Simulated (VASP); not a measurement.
# InSe (P1) in VASP: single point with PBEsol

Aim: the single point of InSe with PBEsol.

Everything below comes from runs of VASP 6.6.1. Logs are shortened: lines on timing, memory, paths and dates and some standing lists are left out, and cuts for length are marked.

## (1) The cell of the first run

The typed cell holds 72 atoms: a = 12.142 Å, b = 12.142 Å, c = 18.052 Å, α = 90.00°, β = 90.00°, γ = 120.00°.

## (2) Single point, PBEsol

File INCAR:

```
PREC = Accurate ; ENCUT = 520
EDIFF = 1E-6 ; ISMEAR = 0
SIGMA = 0.03 ; LREAL = Auto
LASPH = True ; NELM = 80
ALGO = Normal ; ISIF = 2
LWAVE = False ; LCHARG = True
GGA = PS ; LELF = True
LVHAR = True ; NBANDS = 384
LUSENCCL = False
```

File KPOINTS:

```
regular mesh
0
Gamma
  2 2 1
```

File POSCAR:

```
InSe
1.0
   12.1419879453      0.0000000000      0.0000000000
   -6.0709939728     10.5152700132      0.0000000000
    0.0000000000      0.0000000000     18.0520649100
In Se
36 36
Direct
    0.1121020000      0.2254630000      0.0775700000
    0.1110280000      0.5557910000      0.0771690000
    0.1108340000      0.8882710000      0.0774690000
    0.4474060000      0.2213210000      0.0762040000
    0.4458710000      0.5560510000      0.0759330000
    0.4444990000      0.8877000000      0.0788920000
    0.7791220000      0.2232470000      0.0771690000
    0.7769370000      0.5544020000      0.0777290000
    0.7755770000      0.8872910000      0.0776530000
    0.1078960000      0.2207820000      0.9257630000
    0.1155410000      0.5581410000      0.9233790000
    0.1115190000      0.8875630000      0.9233510000
    0.4417810000      0.2177840000      0.9232950000
    0.4481100000      0.5532430000      0.9230330000
    0.4424130000      0.8889820000      0.9224600000
    0.7801280000      0.2212000000      0.9243210000
    0.7790970000      0.5548240000      0.9225160000
    0.7785220000      0.8903980000      0.9207010000
    0.0043410000     -0.0031150000      0.4217000000
   -0.0009310000      0.3326000000      0.4228680000
    0.0010000000      0.6732980000      0.4202340000
    0.3223080000     -0.0054570000      0.4228170000
    0.3346290000      0.3354460000      0.4230510000
    0.3298540000      0.6605740000      0.4222410000
    0.6690190000      0.0008510000      0.4199450000
    0.6662780000      0.3315040000      0.4239010000
    0.6640020000      0.6640810000      0.4187890000
   -0.0000060000     -0.0006850000      0.5746460000
   -0.0010860000      0.3339660000      0.5767620000
   -0.0026480000      0.6621920000      0.5782960000
    0.3371530000      0.0036550000      0.5798380000
    0.3321710000      0.3361040000      0.5781720000
    0.3338990000      0.6671360000      0.5772580000
    0.6675240000     -0.0009820000      0.5794260000
    0.6719190000      0.3332770000      0.5775680000
    0.6665750000      0.6646480000      0.5792530000
    0.1081050000      0.2178480000      0.3512180000
    0.1065390000      0.5537040000      0.3539500000
    0.1123830000      0.8932820000      0.3544120000
    0.4461950000      0.2249520000      0.3518590000
    0.4422840000      0.5533800000      0.3510430000
    0.4482370000      0.8878100000      0.3548480000
    0.7753180000      0.2204600000      0.3535860000
    0.7794960000      0.5552150000      0.3508860000
    0.7792970000      0.8926650000      0.3516910000
    0.1065320000      0.2224680000      0.6467910000
    0.1107750000      0.5542590000      0.6480440000
    0.1115500000      0.8884110000      0.6442010000
    0.4442820000      0.2236360000      0.6468390000
    0.4482790000      0.5570460000      0.6428680000
    0.4494950000      0.8930600000      0.6466590000
    0.7796790000      0.2251960000      0.6483780000
    0.7819870000      0.5581240000      0.6471970000
    0.7795640000      0.8926830000      0.6482840000
    0.2214970000      0.1137050000      0.1457580000
    0.2186730000      0.4412400000      0.1469380000
    0.2233370000      0.7779440000      0.1454290000
    0.5575720000      0.1160660000      0.1472290000
    0.5555550000      0.4515180000      0.1456250000
    0.5537330000      0.7773950000      0.1484460000
    0.8850200000      0.1105460000      0.1460930000
    0.8899660000      0.4452640000      0.1500790000
    0.8893520000      0.7805580000      0.1485330000
    0.2194540000      0.1088320000      0.8524900000
    0.2219690000      0.4510430000      0.8521190000
    0.2239310000      0.7763400000      0.8512640000
    0.5503970000      0.1099220000      0.8532560000
    0.5557380000      0.4450480000      0.8533070000
    0.5592610000      0.7827330000      0.8543950000
    0.8878220000      0.1110660000      0.8494910000
    0.8854410000      0.4406600000      0.8539850000
    0.8909870000      0.7790010000      0.8530290000
```

Potentials or basis: VASP PAW PBE potentials, release 64 (In_d, Se).

Command:

```sh
$ cat potpaw_PBE.64/In_d/POTCAR potpaw_PBE.64/Se/POTCAR > POTCAR
$ mpirun -np 1 vasp_std > vasp.out
```

OUTCAR:

```text
PREC = Accurate
   ENCUT = 520
   EDIFF = 1E-6
   ISMEAR = 0
   LREAL = Auto
   LASPH = True
   NELM = 80
   ISIF = 2
   GGA = PS

 ion  position               nearest neighbor table
   1  0.112  0.225  0.078-  56 2.59  55 2.63  61 2.69  10 2.74   2 4.02
   2  0.111  0.556  0.077-  57 2.64  56 2.65  62 2.67  11 2.78   1 4.02
   3  0.111  0.888  0.077-  57 2.64  63 2.66  55 2.67  12 2.78
   4  0.447  0.221  0.076-  58 2.60  55 2.69  59 2.73  13 2.76   7 4.02   8 4.02
   5  0.446  0.556  0.076-  59 2.58  60 2.67  56 2.71  14 2.76   9 4.01
   6  0.444  0.888  0.079-  57 2.62  60 2.63  58 2.70  15 2.82   9 4.02
   7  0.779  0.223  0.077-  61 2.61  58 2.65  62 2.68  16 2.76   4 4.02
   8  0.777  0.554  0.078-  59 2.63  62 2.68  63 2.70  17 2.80   4 4.02
   9  0.776  0.887  0.078-  63 2.65  61 2.65  60 2.66  18 2.83   5 4.01   6 4.02
  10  0.108  0.221  0.926-  70 2.69  64 2.70   1 2.74  65 2.76  16 3.98  18 4.01
  11  0.116  0.558  0.923-  65 2.59  66 2.64  71 2.72   2 2.78  15 3.99  12 4.02
  12  0.112  0.888  0.923-  72 2.64  64 2.66  66 2.69   3 2.78  15 4.01  13 4.01  11 4.02
  13  0.442  0.218  0.923-  67 2.60  64 2.66  68 2.70   4 2.76  15 4.00  12 4.01
  14  0.448  0.553  0.923-  68 2.60  65 2.70  69 2.71   5 2.76  17 4.01
  15  0.442  0.889  0.922-  66 2.63  67 2.64  69 2.65   6 2.82  11 3.99  13 4.00  12 4.01
  16  0.780  0.221  0.924-  71 2.63  70 2.66  67 2.74   7 2.76  10 3.98  18 4.01
  17  0.779  0.555  0.923-  71 2.63  68 2.66  72 2.67   8 2.80  14 4.01
  18  0.779  0.890  0.921-  69 2.60  72 2.65  70 2.65   9 2.83  10 4.01  16 4.01
  19  0.004  0.997  0.422-  39 2.54  37 2.65  45 2.68  28 2.76  22 3.88  21 3.91
  20  0.999  0.333  0.423-  38 2.64  43 2.66  37 2.69  29 2.78  24 4.00  25 4.02
  21  0.001  0.673  0.420-  39 2.60  44 2.65  38 2.65  30 2.86  22 3.90  19 3.91
  22  0.322  0.995  0.423-  39 2.53  42 2.74  40 2.74  31 2.84  19 3.88  21 3.90
  23  0.335  0.335  0.423-  41 2.63  40 2.67  37 2.71  32 2.80  24 3.98  27 4.00
  24  0.330  0.661  0.422-  41 2.64  38 2.65  42 2.68  33 2.80  23 3.98  20 4.00
  25  0.669  0.001  0.420-  43 2.60  42 2.60  45 2.61  34 2.88  20 4.02
  26  0.666  0.332  0.424-  43 2.64  40 2.65  44 2.70  35 2.77
  27  0.664  0.664  0.419-  41 2.63  44 2.66  45 2.69  36 2.90  23 4.00
  28  1.000  0.999  0.575-  48 2.65  54 2.67  46 2.68  19 2.76
  29  0.999  0.334  0.577-  46 2.63  52 2.64  47 2.65  20 2.78  35 3.97  30 3.99
  30  0.997  0.662  0.578-  53 2.58  47 2.65  48 2.66  21 2.86  35 3.97  29 3.99
  31  0.337  0.004  0.580-  49 2.61  51 2.64  48 2.64  22 2.84
  32  0.332  0.336  0.578-  50 2.60  49 2.67  46 2.68  23 2.80  33 4.01
[... 38 lines left out ...]
  71  0.885  0.441  0.854-  17 2.63  16 2.63  11 2.72
  72  0.891  0.779  0.853-  12 2.64  18 2.65  17 2.67

  LATTYP: Found a hexagonal cell.
 ALAT       =    12.1419879453
 C/A-ratio  =     1.4867470625

  Lattice vectors:

 A1 = (  12.1419879453,   0.0000000000,   0.0000000000)
 A2 = (  -6.0709939728,  10.5152700132,   0.0000000000)
 A3 = (   0.0000000000,   0.0000000000,  18.0520649100)

Analysis of symmetry for initial positions (statically):
=====================================================================
 Subroutine PRICEL returns:
 Original cell was already a primitive cell.

 Routine SETGRP: Setting up the symmetry group for a
 hexagonal supercell.

 Subroutine GETGRP returns: Found  1 space group operations
 (whereof  1 operations were pure point group operations)
 out of a pool of 24 trial point group operations.

The static configuration has the point symmetry C_1 .

Analysis of symmetry for dynamics (positions and initial velocities):
=====================================================================
 Subroutine PRICEL returns:
 Original cell was already a primitive cell.

 Routine SETGRP: Setting up the symmetry group for a
 hexagonal supercell.

 Subroutine GETGRP returns: Found  1 space group operations
 (whereof  1 operations were pure point group operations)
 out of a pool of 24 trial point group operations.

The dynamic configuration has the point symmetry C_1 .

 Subroutine INISYM returns: Found  1 space group operations
 (whereof  1 operations are pure point group operations),
 and found     1 'primitive' translations

----------------------------------------------------------------------------------------

                                     Primitive cell

[... 184 lines left out ...]

 Following reciprocal coordinates:
            Coordinates               Weight
  0.000000  0.000000  0.000000      1.000000
  0.500000  0.000000  0.000000      1.000000
  0.000000  0.500000  0.000000      1.000000
  0.500000  0.500000  0.000000      1.000000
   k-points           NKPTS =      4   k-points in BZ     NKDIM =      4   number of bands    NBANDS=    384
   number of dos      NEDOS =    301   number of ions     NIONS =     72
   total plane-waves  NPLWV = ******
   dimension x,y,z NGX =    90 NGY =   90 NGZ =  140
   dimension x,y,z NGXF=   180 NGYF=  180 NGZF=  280
   ions per type =              36  36
   NGX,Y,Z   is equivalent  to a cutoff of  12.32, 12.32, 12.89 a.u.
   NGXF,Y,Z  is equivalent  to a cutoff of  24.65, 24.65, 25.79 a.u.
 SYSTEM =  unknown system
   PREC   = accura    normal or accurate (medium, high low for compatibility)
   ISTART =      0    job   : 0-new  1-cont  2-samecut
   ICHARG =      2    charge: 1-file 2-atom 10-const
   ISPIN  =      1    spin polarized calculation?
   LNONCOLLINEAR =      F non collinear calculations
   LSORBIT =      F    spin-orbit coupling
   LASPH  =      T    aspherical Exc in radial PAW
   ENCUT  =  520.0 eV  38.22 Ry    6.18 a.u.  22.58 22.58 33.56*2*pi/ulx,y,z
   NELM   =     80;   NELMIN=  2; NELMDL= -5     # of ELM steps
   EDIFF  = 0.1E-05   stopping-criterion for ELM
   LREAL  =      T    real-space projection
   EDIFFG = 0.1E-04   stopping-criterion for IOM
   NSW    =      0    number of steps for IOM
   IBRION =     -1    ionic relax: 0-MD 1-quasi-New 2-CG
   NFREE  =      0    steps in history (QN), initial steepest desc. (CG)
   ISIF   =      2    stress and relaxation
   ISYM   =      2    0-nonsym 1-usesym 2-fastsym
   POTIM  = 0.5000    time-step for ionic-motion
   TEBEG  =    0.0;   TEEND  =   0.0 temperature during run
   PSTRESS=    0.0 pullay stress
   NELECT =     684.0000    total number of electrons
   NUPDOWN=      -1.0000    fix difference up-down
   EMIN   =  10.00;   EMAX   =-10.00  energy-range for DOS
   EFERMI =   0.00;   METHOD = LEGACY
   ISMEAR =     0;   SIGMA  =   0.03  broadening in eV -4-tet -1-fermi 0-gaus
   EFERMI_NEDOS =   21; number of points for ismear=-14 and -15
   IALGO  =     38    algorithm
   IMIX   =      4    mixing-type and parameters
     AMIX     =   0.40;   BMIX     =  1.00
     AMIX_MAG =   1.60;   BMIX_MAG =  1.00
  volume/ion in A,a.u.               =      32.01       216.02
  Fermi-wavevector in a.u.,A,eV,Ry     =   1.091980  2.063542 16.223849  1.192419
  Thomas-Fermi vector in A             =   2.228236
   LORBIT       =      0    0 simple, 1 ext, 2 COOP (PROOUT), +10 PAW based schemes
   GGA     = PS    functional components
   LHFCALC =     F    Hartree Fock is set to
   AEXX    =    0.0000 exact exchange contribution
   IVDW    =     0    specifies the selected vdW correction
   LEPSILON=     F    determine dielectric tensor
   LRPA    =     F    only Hartree local field effects (RPA)
 non-spin polarized calculation
 Gauss-broadening in eV      SIGMA  =   0.03
  energy-cutoff  :      520.00
  volume of cell :     2304.82
 maximum number of plane-waves:     62095
   NGX = 45   NGY = 45   NGZ = 67

 number of electron     684.0000068 magnetization

 Free energy of the ion-electron system (eV)
  ---------------------------------------------------
  ext. energy  EPLUGINS =         0.00000000
  ---------------------------------------------------
  free energy    TOTEN  =      -279.54691999 eV

  energy without entropy =     -279.54691999  energy(sigma->0) =     -279.54691999

 E-fermi :   3.0914     XC(G=0):  -8.5831

 val. band max:        2.9180976486   @ k =   0.0000   0.0000   0.0000
 cond. band min:       3.5267540021   @ k =   0.0000   0.0000   0.0000
 fundamental gap:      0.6086563535
 Fermi energy:         3.0913688290

 k-point     1 :       0.0000    0.0000    0.0000
  band No.  band energies     occupation
      1     -11.8831      2.00000
      2     -11.7397      2.00000
      3     -11.7060      2.00000
      4     -11.6887      2.00000
      5     -11.6800      2.00000
      6     -11.6649      2.00000
[... 1417 lines left out ...]
    353       5.0961      0.00000
    354       5.1149      0.00000
 [bands above 354 left out]

------------------------ aborting loop because EDIFF is reached ----------------------------------------

  FORCE on cell =-STRESS in cart. coord.  units (eV):
  Direction    XX          YY          ZZ          XY          YZ          ZX
  --------------------------------------------------------------------------------------
  -------------------------------------------------------------------------------------
  Total       -8.1776362    -12.7876927     -7.3656212     -1.5119071     -0.9192973      0.1860389
  in kB       -5.6846176     -8.8892610     -5.1201520     -1.0509900     -0.6390421      0.1293234
  external PRESSURE =      -6.5646769 kB  Pullay stress =       0.0000000 kB

 VOLUME and BASIS-vectors are now :
 -----------------------------------------------------------------------------
  energy-cutoff  :      520.00
  volume of cell :     2304.82
      direct lattice vectors                 reciprocal lattice vectors
    12.141987945  0.000000000  0.000000000     0.082358837  0.047549896 -0.000000000
    -6.070993973 10.515270013  0.000000000     0.000000000  0.095099793  0.000000000
     0.000000000  0.000000000 18.052064910     0.000000000 -0.000000000  0.055395325

 POSITION                                       TOTAL-FORCE (eV/Angst)
 -----------------------------------------------------------------------------------
     -0.00764      2.37080      1.40030        -0.172335     -0.308141      0.129166
     -2.02610      5.84429      1.39306        -0.116602     -0.092412      0.004335
     -4.04694      9.34041      1.39848        -0.102840      0.067836     -0.002343
      4.08876      2.32725      1.37564        -0.331457      0.254204      0.169904
      2.03798      5.84703      1.37075        -0.417472      0.117716      0.045384
      0.00788      9.33441      1.42416         0.043981      0.247144     -0.340891
[... 64 lines left out ...]
      8.07577      4.63366     15.41619         0.260733      0.200022      0.006365
      6.08904      8.19141     15.39893        -0.012344     -0.144600     -0.010369
 -----------------------------------------------------------------------------------
    total drift:                                0.029519     -0.026629      0.030081

  FREE ENERGIE OF THE ION-ELECTRON SYSTEM (eV)
  ---------------------------------------------------
  free  energy   TOTEN  =      -279.5469199860 eV

  energy  without entropy=     -279.5469199860  energy(sigma->0) =     -279.54691999
```

It took 9.7 min on 1 × NVIDIA H100 80GB with 1 thread of AMD EPYC 7R13 (Zen 3), shared host; peak memory 3.7 GiB.

What came out:

```
Free energy            : -279.5469 eV
Pressure               : -0.7 GPa
Largest force          : 1.344 eV/Å
Band gap on the k mesh : 0.61 eV
```

Forces on the atoms (eV/Å):
```
In  -0.172 -0.308  0.129
In  -0.117 -0.092  0.004
In  -0.103  0.068 -0.002
In  -0.331  0.254  0.170
In  -0.417  0.118  0.045
In   0.044  0.247 -0.341
In  -0.101  0.139  0.112
In   0.149  0.200  0.000
In   0.028  0.053 -0.268
In   0.010  0.175 -0.692
In  -0.375 -0.076  0.020
In   0.080 -0.002 -0.092
In  -0.196  0.223 -0.132
In  -0.440  0.276 -0.202
In   0.109  0.013  0.291
In  -0.223 -0.145 -0.275
In  -0.059  0.090  0.094
In   0.138  0.082  0.397
In  -0.891  0.395  0.279
In   0.045 -0.194 -0.061
In  -0.002 -0.523  0.617
In   1.101  0.630  0.443
In  -0.092 -0.291 -0.084
In  -0.029  0.258  0.040
In  -0.005 -0.052  0.913
In  -0.092  0.137 -0.133
In   0.150  0.233  0.459
In  -0.062  0.055  0.215
In   0.005  0.010 -0.071
In   0.261  0.337 -0.566
In  -0.104 -0.150 -0.478
In  -0.016 -0.387 -0.207
In  -0.153  0.129 -0.099
In   0.126  0.295 -0.776
In  -0.322  0.065  0.022
In   0.314  0.477 -0.763
Se   0.085  0.266  0.225
Se   0.145  0.122 -0.163
Se   0.021 -0.438 -1.068
Se  -0.062 -0.236  0.252
Se  -0.086  0.009 -0.120
Se  -0.588 -0.164 -0.022
Se   0.093  0.291 -0.193
Se  -0.085 -0.100  0.041
Se   0.339 -0.282 -0.038
Se   0.291 -0.086 -0.060
Se   0.100  0.084 -0.021
Se  -0.065  0.004  0.193
Se   0.101  0.261  0.025
Se  -0.359 -0.037  0.643
Se  -0.259 -0.371  0.206
Se   0.079 -0.149  0.111
Se  -0.253 -0.310  0.249
Se   0.282 -0.280 -0.011
Se   0.212 -0.082 -0.037
Se   0.185  0.389  0.030
Se  -0.138 -0.020  0.286
Se   0.112 -0.262  0.075
Se   0.271 -0.523  0.168
Se   0.073 -0.097 -0.011
Se   0.279  0.034  0.075
Se  -0.042 -0.015 -0.249
Se   0.087 -0.169 -0.120
Se  -0.078  0.172  0.193
Se   0.468 -0.482  0.185
Se  -0.246  0.084  0.055
Se   0.435  0.108 -0.001
Se   0.158 -0.248 -0.039
Se  -0.166 -0.407 -0.102
Se   0.103  0.140  0.238
Se   0.261  0.200  0.006
Se  -0.012 -0.145 -0.010
```

Caveat: the PAW data sets were made with another functional, which shifts forces and pressure a little; spin-orbit coupling is left out, which moves the levels of the heavy elements.
